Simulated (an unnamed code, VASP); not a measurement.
## BaCrO4: VASP beside the unnamed code

Contents of POSCAR:

```
BaCrO4
1.0
    6.5005758900      0.0000000000      0.0000000000
    0.0000000000      7.1094282000      0.0000000000
    0.0000000000      0.0000000000      7.9255169000
Ba Cr O
4 4 16
Direct
    0.7773310800      0.4092639100      0.8594588000
    0.2226689200      0.9092639100      0.6405412000
    0.7226689200      0.5907360900      0.3594588000
    0.2773310800      0.0907360900      0.1405412000
    0.7495216400      0.9120038900      0.8952711900
    0.2504783600      0.4120038900      0.6047288100
    0.7504783600      0.0879961100      0.3952711900
    0.2495216400      0.5879961100      0.1047288100
    0.7157448500      0.7646555100      0.0519092400
    0.2842551500      0.2646555100      0.4480907600
    0.7842551500      0.2353444900      0.5519092400
    0.2157448500      0.7353444900      0.9480907600
    0.7992335300      0.7893599900      0.7252503400
    0.2007664700      0.2893599900      0.7747496600
    0.7007664700      0.2106400100      0.2252503400
    0.2992335300      0.7106400100      0.2747496600
    0.4449152400      0.4453831900      0.0702669500
    0.5550847600      0.9453831900      0.4297330500
    0.0550847600      0.5546168100      0.5702669500
    0.9449152400      0.0546168100      0.9297330500
    0.5413792700      0.0432686400      0.8666613700
    0.4586207300      0.5432686400      0.6333386300
    0.9586207300      0.9567313600      0.3666613700
    0.0413792700      0.4567313600      0.1333386300
```

The input INCAR.step1:

```
ALGO     = Normal         # electronic algorithm
EDIFF    = 1E-4           # SCF threshold, eV
ENCUT    = 520            # plane-wave cutoff, eV
GGA      = PE             # functional
ISMEAR   = -1             # smearing method
LASPH    = T              # aspherical terms in the spheres
LCHARG   = F              # write CHGCAR
LREAL    = Auto         
LWAVE    = T              # write WAVECAR
NBANDS   = 110            # bands
NELM     = 100            # most SCF steps
PREC     = Accurate       # precision mode
SIGMA    = 0.02           # smearing width, eV
```

File INCAR.step2:

```
ALGO     = Normal         # electronic algorithm
EDIFF    = 1E-8           # SCF threshold, eV
ENCUT    = 520            # plane-wave cutoff, eV
ISIF     = 2              # what is computed and relaxed
ISMEAR   = -1             # smearing method
ISTART   = 1            
LASPH    = T              # aspherical terms in the spheres
LCHARG   = F              # write CHGCAR
LEFG     = T            
LMIXTAU  = T            
LREAL    = Auto         
LWAVE    = F              # write WAVECAR
METAGGA  = R2SCAN         # meta-GGA
NBANDS   = 110            # bands
NELM     = 100            # most SCF steps
PREC     = Accurate       # precision mode
SIGMA    = 0.02           # smearing width, eV
```

The input KPOINTS:

```
k-points
0
Gamma
  4 3 3
```

Input for the unnamed code:

```yaml
crystal:
  lattice:
    - [6.50057589, 0.0, 0.0]
    - [0.0, 7.1094282, 0.0]
    - [0.0, 0.0, 7.9255169]
  atoms:
    - { symbol: Ba, position: [0.77733108, 0.40926391, 0.8594588] }
    - { symbol: Ba, position: [0.22266892, 0.90926391, 0.6405412] }
    - { symbol: Ba, position: [0.72266892, 0.59073609, 0.3594588] }
    - { symbol: Ba, position: [0.27733108, 0.09073609, 0.1405412] }
    - { symbol: Cr, position: [0.74952164, 0.91200389, 0.89527119] }
    - { symbol: Cr, position: [0.25047836, 0.41200389, 0.60472881] }
    - { symbol: Cr, position: [0.75047836, 0.08799611, 0.39527119] }
    - { symbol: Cr, position: [0.24952164, 0.58799611, 0.10472881] }
    - { symbol: O, position: [0.71574485, 0.76465551, 0.05190924] }
    - { symbol: O, position: [0.28425515, 0.26465551, 0.44809076] }
    - { symbol: O, position: [0.78425515, 0.23534449, 0.55190924] }
    - { symbol: O, position: [0.21574485, 0.73534449, 0.94809076] }
    - { symbol: O, position: [0.79923353, 0.78935999, 0.72525034] }
    - { symbol: O, position: [0.20076647, 0.28935999, 0.77474966] }
    - { symbol: O, position: [0.70076647, 0.21064001, 0.22525034] }
    - { symbol: O, position: [0.29923353, 0.71064001, 0.27474966] }
    - { symbol: O, position: [0.44491524, 0.44538319, 0.07026695] }
    - { symbol: O, position: [0.55508476, 0.94538319, 0.42973305] }
    - { symbol: O, position: [0.05508476, 0.55461681, 0.57026695] }
    - { symbol: O, position: [0.94491524, 0.05461681, 0.92973305] }
    - { symbol: O, position: [0.54137927, 0.04326864, 0.86666137] }
    - { symbol: O, position: [0.45862073, 0.54326864, 0.63333863] }
    - { symbol: O, position: [0.95862073, 0.95673136, 0.36666137] }
    - { symbol: O, position: [0.04137927, 0.45673136, 0.13333863] }
kpoints:
  mp_grid: { grid: [4, 3, 3] }
scf:
  occupations: { method: fermi_dirac, width: 0.02 }
hamiltonian:
  xc: r2scan
  pseudopotentials: { kind: paw }
output:
  forces: true
  stress: true
  populations: true
  efg:
    quadrupole_moments_barn: { Ba: 0.236, Cr: -0.15, O: -0.02558 }
    contact_densities: true
```

Alike in both runs: task electric field gradients; functional r2SCAN; k mesh 4 × 3 × 3; occupations fermi-dirac, width 0.02 eV; no spin polarisation.

|  | VASP | unnamed code |
| --- | --- | --- |
| version | VASP 6.6.1 | unnamed code |
| potentials or method | VASP PAW PBE potentials, release 64 (Ba_sv, Cr_pv, O) | plane-wave PAW, scalar-relativistic |
| plane-wave cutoff (eV) | 520 | 500 |
| valence electrons in the cell | 184 | 192 |

|  | VASP | unnamed code | unnamed code less VASP |
| --- | --- | --- | --- |
| gap on the k mesh at the Fermi level (eV) | 3.13 | 3.16 | +0.026 |
| pressure (GPa) | 0.8 | -1.1 | -1.88 |
| traceless stress, the component that is largest in VASP (GPa) | 0.09 | 0.00 | -0.086 |
| rms of the force components (eV/Å) | 0.024 | 0.135 | +0.1115 |
| size of Vzz on the site where it differs most (V/Å²) | 71.6 | 67.4 | -4.23 |

VASP's potentials were made for PBE, not for r2SCAN. Atom by atom the forces differ by 0.154 eV/Å (rms over components). One of these differences is far larger than is usual between the two programs; its cause wasn't traced. VASP's potentials hold 184 valence electrons a cell and the unnamed code's 192, so a difference there can come from the potentials and not from the codes.

Spin-orbit coupling is off throughout.

Run times:

- unnamed code: 207 s of wall time on 1 thread of an Arm Neoverse V1, started by `dft run input.yaml --threads 1 --pin off --max-ram 2560MiB --backend cpu --events-out ev --progress --plain --runs-dir out`.

Each time is that of a single run on a host shared with other jobs, which can slow it. A time includes anything else that the run computed. The unnamed code was a development build.
